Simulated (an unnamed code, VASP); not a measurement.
**SiNi: VASP beside the unnamed code**

The input INCAR:

```
PREC = Accurate
ENCUT = 520
EDIFF = 1E-6
ISMEAR = 0
SIGMA = 0.15
LREAL = Auto
LASPH = True
NELM = 80
ALGO = Normal
ISIF = 2
LWAVE = False
LCHARG = True
GGA = PS
LELF = True
LVHAR = True
NBANDS = 70
LUSENCCL = False
```

The input KPOINTS:

```
regular mesh
0
Gamma
  9 9 5
```

Contents of POSCAR:

```
SiNi
1.0
    0.0000000000     -4.4679769961      0.0000000000
    0.0000000000      0.0000000000     -4.4679769961
    8.9359539923     -1.7871907984      0.0000000000
Si Ni
8 8
Direct
    0.0842425655      0.1535354713      0.1732322644
   -0.1157574345      0.1535354713      0.6732322644
    0.8157574345      0.6535354713      0.0767677356
    0.6157574345      0.6535354713      0.5767677356
   -0.0228283771      0.8464645287      0.9232322644
    0.1771716229      0.8464645287      0.4232322644
    0.3228283771      0.3464645287      0.8267677356
    0.5228283771      0.3464645287      0.3267677356
    0.5212114136      0.8510095113      0.8244952443
    0.7212114136      0.8510095113      0.3244952443
   -0.2212114136      0.3510095113      0.9255047557
   -0.0212114136      0.3510095113      0.4255047557
    0.6191923910      0.1489904887      0.0744952443
    0.4191923910      0.1489904887      0.5744952443
    0.2808076090      0.6489904887      0.1755047557
    0.0808076090      0.6489904887      0.6755047557
```

Input for the unnamed code:

```yaml
crystal:
  lattice:
    - [0.0, -4.4679769961, 0.0]
    - [0.0, 0.0, -4.4679769961]
    - [8.9359539923, -1.7871907984, 0.0]
  atoms:
    - { symbol: Si, position: [0.0842425655, 0.1535354713, 0.1732322644] }
    - { symbol: Si, position: [-0.1157574345, 0.1535354713, 0.6732322644] }
    - { symbol: Si, position: [0.8157574345, 0.6535354713, 0.0767677356] }
    - { symbol: Si, position: [0.6157574345, 0.6535354713, 0.5767677356] }
    - { symbol: Si, position: [-0.0228283771, 0.8464645287, 0.9232322644] }
    - { symbol: Si, position: [0.1771716229, 0.8464645287, 0.4232322644] }
    - { symbol: Si, position: [0.3228283771, 0.3464645287, 0.8267677356] }
    - { symbol: Si, position: [0.5228283771, 0.3464645287, 0.3267677356] }
    - { symbol: Ni, position: [0.5212114136, 0.8510095113, 0.8244952443] }
    - { symbol: Ni, position: [0.7212114136, 0.8510095113, 0.3244952443] }
    - { symbol: Ni, position: [-0.2212114136, 0.3510095113, 0.9255047557] }
    - { symbol: Ni, position: [-0.0212114136, 0.3510095113, 0.4255047557] }
    - { symbol: Ni, position: [0.619192391, 0.1489904887, 0.0744952443] }
    - { symbol: Ni, position: [0.419192391, 0.1489904887, 0.5744952443] }
    - { symbol: Ni, position: [0.280807609, 0.6489904887, 0.1755047557] }
    - { symbol: Ni, position: [0.080807609, 0.6489904887, 0.6755047557] }
basis:
  ecutwfc: 420
kpoints:
  mp_grid: { grid: [9, 9, 5] }
hamiltonian:
  xc: pbesol
scf:
  occupations: { method: gaussian, width: 0.15 }
output:
  forces: true
  stress: true
  eigenvalues: true
```

Alike in both runs: task single point; functional PBEsol; k mesh 9 × 9 × 5; occupations gaussian, width 0.15 eV; no spin polarisation.

|  | VASP | unnamed code |
| --- | --- | --- |
| version | VASP 6.6.1 | unnamed code |
| potentials or method | VASP PAW PBE potentials, release 64 (Si, Ni) | scalar-relativistic, plane waves, PAW |
| plane-wave cutoff (eV) | 520 | 420 |
| valence electrons in the cell | 112 | 176 |

The unnamed code gave:

```
gap on the k mesh at the Fermi level (eV)                     : none
pressure (GPa)                                                : 24.4
traceless stress, the component that is largest in VASP (GPa) : 25.57
rms of the force components (eV/Å)                            : 6.310
```

**Question.** What did VASP give for the same quantities?

**Answer.** gap on the k mesh at the Fermi level (eV): none; pressure (GPa): 23.6; traceless stress, the component that is largest in VASP (GPa): 24.56; rms of the force components (eV/Å): 6.043.

VASP's potentials were made for PBE, not for PBEsol. Atom by atom the forces differ by 0.401 eV/Å (rms over components). A gap of «none» marks a metal or a gap that the smearing closes. The functional is the same, so the differences come from potentials, cutoffs and numerics. VASP's potentials hold 112 valence electrons a cell and the unnamed code's 176, so a difference there can come from the potentials and not from the codes.

Cost of the runs:

- unnamed code: 79 s of wall time on 2 threads of an AMD EPYC 9R45 (Zen 5), started by `dft run input.yaml --threads 2 --pin off --max-ram 5120MiB --backend cpu --events-out ev --progress --plain --runs-dir out`.

Each time is that of a single run on a host shared with other jobs, which can slow it. A run may also have computed things that aren't shown. The unnamed code was a development build.
